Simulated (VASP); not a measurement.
# Ta3Al4N4 (an interface model) in VASP: further runs

Ta3Al4N4 (an interface model) is run at these levels: LDA; tasks: single point.

All numbers are computed with VASP 6.6.1; they aren't measurements. Logs are shortened: lines on timing, memory, paths and dates and some standing lists are left out, and cuts for length are marked.

## (1) The cell of the first run

The cell holds layers of an interface, 11 atoms: a = 2.908 Å, b = 2.908 Å, c = 28.399 Å, α = 90.00°, β = 90.00°, γ = 120.00°.

## (2) Single point, LDA

Input file INCAR:

```
ALGO = Normal ; DIPOL = 0.5 0.5 0.465
EDIFF = 1E-6 ; ENCUT = 520
GGA = CA ; GGA_COMPAT = False
IDIPOL = 3 ; ISIF = 2
ISMEAR = 1 ; LASPH = True
LCHARG = True ; LDIPOL = True
LELF = True ; LREAL = False
LVACPOTAV = True ; LVHAR = True
LWAVE = False ; NBANDS = 44
NELM = 120 ; NELMDL = -8
PREC = Accurate ; SIGMA = 0.1
```

Input file KPOINTS:

```
k-points
0
Gamma
  10 10 1
```

Input file POSCAR:

```
Ta3Al4N4
1.0
    2.9080631866      0.0000000000      0.0000000000
   -1.4540315933      2.5184565954      0.0000000000
    0.0000000000      0.0000000000     28.3988746563
N Ta Al
4 3 4
Direct
    0.3333333333      0.6666666667      0.2112759774
    0.3333333333      0.6666666667      0.3027384983
    0.3333333333      0.6666666667      0.4016763679
    0.3333333333      0.6666666667      0.5013142661
    0.0000000000      0.0000000000      0.2478296941
    0.0000000000      0.0000000000      0.3509311787
    0.0000000000      0.0000000000      0.4511063385
    0.6666666667      0.3333333333      0.5403725986
    0.3333333333      0.6666666667      0.6197748969
    1.0000000000      0.0000000000      0.7004579403
    0.6666666667      0.3333333333      0.7825255591
```

Potentials or basis: VASP PAW LDA potentials, release 64 (N, Ta_pv, Al).

Launch:

```console
cat potpaw_LDA.64/N/POTCAR potpaw_LDA.64/Ta_pv/POTCAR potpaw_LDA.64/Al/POTCAR > POTCAR
mpirun -np 1 vasp_std > vasp.out
```

OUTCAR:

```text
EDIFF = 1E-6
   ENCUT = 520
   GGA = CA
   ISIF = 2
   ISMEAR = 1
   LASPH = True
   LREAL = False
   NELM = 120
   NELMDL = -8
   PREC = Accurate

 ion  position               nearest neighbor table
   1  0.333  0.667  0.211-   5 1.97   5 1.97   5 1.97
   2  0.333  0.667  0.303-   6 2.17   6 2.17   6 2.17   5 2.29   5 2.29   5 2.29
   3  0.333  0.667  0.402-   7 2.19   7 2.19   7 2.19   6 2.21   6 2.21   6 2.21
   4  0.333  0.667  0.501-   8 2.01   8 2.01   8 2.01   7 2.20   7 2.20   7 2.20
   5  0.000  0.000  0.248-   1 1.97   1 1.97   1 1.97   2 2.29   2 2.29   2 2.29   6 2.93
   6  0.000  0.000  0.351-   2 2.17   2 2.17   2 2.17   3 2.21   3 2.21   3 2.21   7 2.84   5 2.93

   7  0.000  0.000  0.451-   3 2.19   3 2.19   3 2.19   4 2.20   4 2.20   4 2.20   6 2.84   8 3.04
                             8 3.04   8 3.04
   8  0.667  0.333  0.540-   4 2.01   4 2.01   4 2.01   9 2.81   9 2.81   9 2.81   7 3.04   7 3.04
                             7 3.04
   9  0.333  0.667  0.620-   8 2.81   8 2.81   8 2.81  10 2.84  10 2.84  10 2.84
  10  0.000  0.000  0.700-   9 2.84   9 2.84   9 2.84  11 2.87  11 2.87  11 2.87
  11  0.667  0.333  0.783-  10 2.87  10 2.87  10 2.87

  LATTYP: Found a hexagonal cell.
 ALAT       =     2.9080631866
 C/A-ratio  =     9.7655631374

  Lattice vectors:

 A1 = (   2.9080631866,   0.0000000000,   0.0000000000)
 A2 = (  -1.4540315933,   2.5184565954,   0.0000000000)
 A3 = (   0.0000000000,   0.0000000000,  28.3988746563)

Analysis of symmetry for initial positions (statically):
=====================================================================
 Subroutine PRICEL returns:
 Original cell was already a primitive cell.

 Routine SETGRP: Setting up the symmetry group for a
 hexagonal supercell.

 Subroutine GETGRP returns: Found  6 space group operations
 (whereof  6 operations were pure point group operations)
 out of a pool of 24 trial point group operations.

The static configuration has the point symmetry C_3v.

Analysis of symmetry for dynamics (positions and initial velocities):
=====================================================================
 Subroutine PRICEL returns:
 Original cell was already a primitive cell.

 Routine SETGRP: Setting up the symmetry group for a
 hexagonal supercell.

 Subroutine GETGRP returns: Found  6 space group operations
 (whereof  6 operations were pure point group operations)
 out of a pool of 24 trial point group operations.

The dynamic configuration has the point symmetry C_3v.

 Subroutine INISYM returns: Found  6 space group operations
 (whereof  6 operations are pure point group operations),
 and found     1 'primitive' translations

----------------------------------------------------------------------------------------

                                     Primitive cell

  volume of cell :     207.9886

  direct lattice vectors                    reciprocal lattice vectors
     2.908063187  0.000000000  0.000000000     0.343871483  0.198534293  0.000000000
    -1.454031593  2.518456595  0.000000000     0.000000000  0.397068586  0.000000000
     0.000000000  0.000000000 28.398874656     0.000000000  0.000000000  0.035212663

  length of vectors
     2.908063187  2.908063187 28.398874656     0.397068586  0.397068586  0.035212663

  position of ions in fractional coordinates (direct lattice)
     0.333333333  0.666666667  0.211275977
     0.333333333  0.666666667  0.302738498
     0.333333333  0.666666667  0.401676368
     0.333333333  0.666666667  0.501314266
     0.000000000  0.000000000  0.247829694
     0.000000000  0.000000000  0.350931179
     0.000000000  0.000000000  0.451106338
     0.666666667  0.333333333  0.540372599
     0.333333333  0.666666667  0.619774897
     0.000000000  0.000000000  0.700457940
     0.666666667  0.333333333  0.782525559

  ion indices of the primitive-cell ions
   primitive index   ion index
                 1           1
                 2           2
                 3           3
                 4           4
                 5           5
                 6           6
                 7           7
                 8           8
                 9           9
                10          10
                11          11

----------------------------------------------------------------------------------------

 KPOINTS: k-points

Automatic generation of k-mesh.
 Grid dimensions read from file:
 generate k-points for:   10   10    1

 Generating k-lattice:

  Cartesian coordinates                     Fractional coordinates (reciprocal lattice)
     0.034387148  0.019853429  0.000000000     0.100000000  0.000000000  0.000000000
     0.000000000  0.039706859  0.000000000     0.000000000  0.100000000  0.000000000
     0.000000000  0.000000000  0.035212663     0.000000000  0.000000000  1.000000000

  Length of vectors
     0.039706859  0.039706859  0.035212663

  Shift w.r.t. Gamma in fractional coordinates (k-lattice)
     0.000000000  0.000000000  0.000000000

 Subroutine IBZKPT returns following result:
 ===========================================

 Found     14 irreducible k-points:

 Following reciprocal coordinates:
            Coordinates               Weight
  0.000000  0.000000  0.000000      1.000000
  0.100000  0.000000  0.000000      6.000000
  0.200000  0.000000  0.000000      6.000000
  0.300000  0.000000  0.000000      6.000000
  0.400000  0.000000  0.000000      6.000000
  0.500000  0.000000  0.000000      3.000000
  0.100000  0.100000  0.000000      6.000000
  0.200000  0.100000  0.000000     12.000000
  0.300000  0.100000  0.000000     12.000000
  0.400000  0.100000  0.000000     12.000000
  0.200000  0.200000  0.000000      6.000000
  0.300000  0.200000  0.000000     12.000000
  0.400000  0.200000  0.000000      6.000000
  0.300000  0.300000  0.000000      6.000000
   k-points           NKPTS =     14   k-points in BZ     NKDIM =     14   number of bands    NBANDS=     44
   number of dos      NEDOS =    301   number of ions     NIONS =     11
   total plane-waves  NPLWV = 124416
   dimension x,y,z NGX =    24 NGY =   24 NGZ =  216
   dimension x,y,z NGXF=    48 NGYF=   48 NGZF=  432
   ions per type =               4   3   4
   NGX,Y,Z   is equivalent  to a cutoff of  13.72, 13.72, 12.64 a.u.
   NGXF,Y,Z  is equivalent  to a cutoff of  27.44, 27.44, 25.29 a.u.
 SYSTEM =  unknown system
   PREC   = accura    normal or accurate (medium, high low for compatibility)
   ISTART =      0    job   : 0-new  1-cont  2-samecut
   ICHARG =      2    charge: 1-file 2-atom 10-const
   ISPIN  =      1    spin polarized calculation?
   LNONCOLLINEAR =      F non collinear calculations
   LSORBIT =      F    spin-orbit coupling
   LASPH  =      T    aspherical Exc in radial PAW
   ENCUT  =  520.0 eV  38.22 Ry    6.18 a.u.   5.41  5.41 52.80*2*pi/ulx,y,z
   NELM   =    120;   NELMIN=  2; NELMDL= -8     # of ELM steps
   EDIFF  = 0.1E-05   stopping-criterion for ELM
   LREAL  =      F    real-space projection
   EDIFFG = 0.1E-04   stopping-criterion for IOM
   NSW    =      0    number of steps for IOM
   IBRION =     -1    ionic relax: 0-MD 1-quasi-New 2-CG
   NFREE  =      0    steps in history (QN), initial steepest desc. (CG)
   ISIF   =      2    stress and relaxation
   ISYM   =      2    0-nonsym 1-usesym 2-fastsym
   POTIM  = 0.5000    time-step for ionic-motion
   TEBEG  =    0.0;   TEEND  =   0.0 temperature during run
   PSTRESS=    0.0 pullay stress
   NELECT =      65.0000    total number of electrons
   NUPDOWN=      -1.0000    fix difference up-down
   EMIN   =  10.00;   EMAX   =-10.00  energy-range for DOS
   EFERMI =   0.00;   METHOD = LEGACY
   ISMEAR =     1;   SIGMA  =   0.10  broadening in eV -4-tet -1-fermi 0-gaus
   EFERMI_NEDOS =   21; number of points for ismear=-14 and -15
   IALGO  =     38    algorithm
   IMIX   =      4    mixing-type and parameters
     AMIX     =   0.40;   BMIX     =  1.00
     AMIX_MAG =   1.60;   BMIX_MAG =  1.00
  volume/ion in A,a.u.               =      18.91       127.60
  Fermi-wavevector in a.u.,A,eV,Ry     =   1.110963  2.099415 16.792828  1.234238
  Thomas-Fermi vector in A             =   2.247520
   LORBIT       =      0    0 simple, 1 ext, 2 COOP (PROOUT), +10 PAW based schemes
   GGA     = CA    functional components
   LHFCALC =     F    Hartree Fock is set to
   AEXX    =    0.0000 exact exchange contribution
   IVDW    =     0    specifies the selected vdW correction
   LEPSILON=     F    determine dielectric tensor
   LRPA    =     F    only Hartree local field effects (RPA)
 non-spin polarized calculation
 Methfessel and Paxton  Order N= 1 SIGMA  =   0.10
  energy-cutoff  :      520.00
  volume of cell :      207.99
 maximum number of plane-waves:      5697
 NGX is ok and might be reduce to    24
   NGX = 11   NGY = 11   NGZ =105

 dipolmoment           0.000000      0.000000      0.073115 electrons x Angstroem

 number of electron      65.0000002 magnetization

 dipolmoment           0.000000      0.000000     -0.094150 electrons x Angstroem

 Free energy of the ion-electron system (eV)
  ---------------------------------------------------
  ext. energy  EPLUGINS =         0.00000000
  ---------------------------------------------------
  free energy    TOTEN  =       -99.27518233 eV

  energy without entropy =      -99.27724670  energy(sigma->0) =      -99.27587045

 E-fermi :   3.2109     XC(G=0):  -8.3311

 val. band max:        3.1549302656   @ k =   0.4000   0.2000   0.0000
 cond. band min:       3.2803186957   @ k =   0.3000   0.1000   0.0000
 fundamental gap:      0.1253884300
 Fermi energy:         3.2109149441

 k-point     1 :       0.0000    0.0000    0.0000
  band No.  band energies     occupation
      1     -32.2046      2.00000
      2     -31.7577      2.00000
      3     -31.3667      2.00000
      4     -31.1884      2.00000
      5     -31.1884      2.00000
      6     -30.9769      2.00000
[... 647 lines left out ...]
     43       6.9344      0.00000
     44       7.1562      0.00000

------------------------ aborting loop because EDIFF is reached ----------------------------------------

  FORCE on cell =-STRESS in cart. coord.  units (eV):
  Direction    XX          YY          ZZ          XY          YZ          ZX
  --------------------------------------------------------------------------------------
  -------------------------------------------------------------------------------------
  Total        1.8387914      1.8387914      0.8141876      0.0000000      0.0000000      0.0000000
  in kB       14.1645771     14.1645771      6.2718495      0.0000000      0.0000000      0.0000000
  external PRESSURE =      11.5336679 kB  Pullay stress =       0.0000000 kB

 VOLUME and BASIS-vectors are now :
 -----------------------------------------------------------------------------
  energy-cutoff  :      520.00
  volume of cell :      207.99
      direct lattice vectors                 reciprocal lattice vectors
     2.908063187  0.000000000  0.000000000     0.343871483  0.198534293  0.000000000
    -1.454031593  2.518456595  0.000000000     0.000000000  0.397068586  0.000000000
     0.000000000  0.000000000 28.398874656     0.000000000  0.000000000  0.035212663

 POSITION                                       TOTAL-FORCE (eV/Angst)
 -----------------------------------------------------------------------------------
     -0.00000      1.67897      6.00000        -0.000000      0.000000     -0.179743
     -0.00000      1.67897      8.59743         0.000000      0.000000      0.050819
     -0.00000      1.67897     11.40716         0.000000     -0.000000      0.004234
     -0.00000      1.67897     14.23676        -0.000000      0.000000      0.071051
      0.00000      0.00000      7.03808         0.000000     -0.000000      0.072481
      0.00000      0.00000      9.96605        -0.000000     -0.000000     -0.036442
      0.00000      0.00000     12.81091        -0.000000     -0.000000     -0.014640
      1.45403      0.83949     15.34597        -0.000000     -0.000000      0.035253
     -0.00000      1.67897     17.60091         0.000000     -0.000000     -0.004740
      0.00000      0.00000     19.89222         0.000000     -0.000000     -0.001352
      1.45403      0.83949     22.22285         0.000000     -0.000000      0.003079
 -----------------------------------------------------------------------------------
    total drift:                                0.000000     -0.000000     -0.000302

  FREE ENERGIE OF THE ION-ELECTRON SYSTEM (eV)
  ---------------------------------------------------
  free  energy   TOTEN  =       -99.2751823296 eV

  energy  without entropy=      -99.2772466987  energy(sigma->0) =      -99.27587045

 vacuum level on the upper side and lower side of the slab         7.528         9.864
```

Run time: 18 min. Hardware: 1 thread of Intel Xeon 8259CL, shared host; peak memory 0.35 GiB.

What came out:

```yaml
Free_energy: -99.2752 eV
Largest_force: 0.180 eV/Å
Band_gap_on_the_k_mesh: zero (an odd number of electrons rules out a gap without spin polarisation)
```

Forces on the atoms (eV/Å):
```
N    0.000  0.000 -0.180
N    0.000  0.000  0.051
N    0.000  0.000  0.004
N    0.000  0.000  0.071
Ta   0.000  0.000  0.072
Ta   0.000  0.000 -0.036
Ta   0.000  0.000 -0.015
Al   0.000  0.000  0.035
Al   0.000  0.000 -0.005
Al   0.000  0.000 -0.001
Al   0.000  0.000  0.003
```

Caveat: spin-orbit coupling is left out, which moves the levels of the heavy elements.

(Continued in part 2 of 2.)

The gap in the log of VASP goes by the Fermi energy; the results here count the filled bands.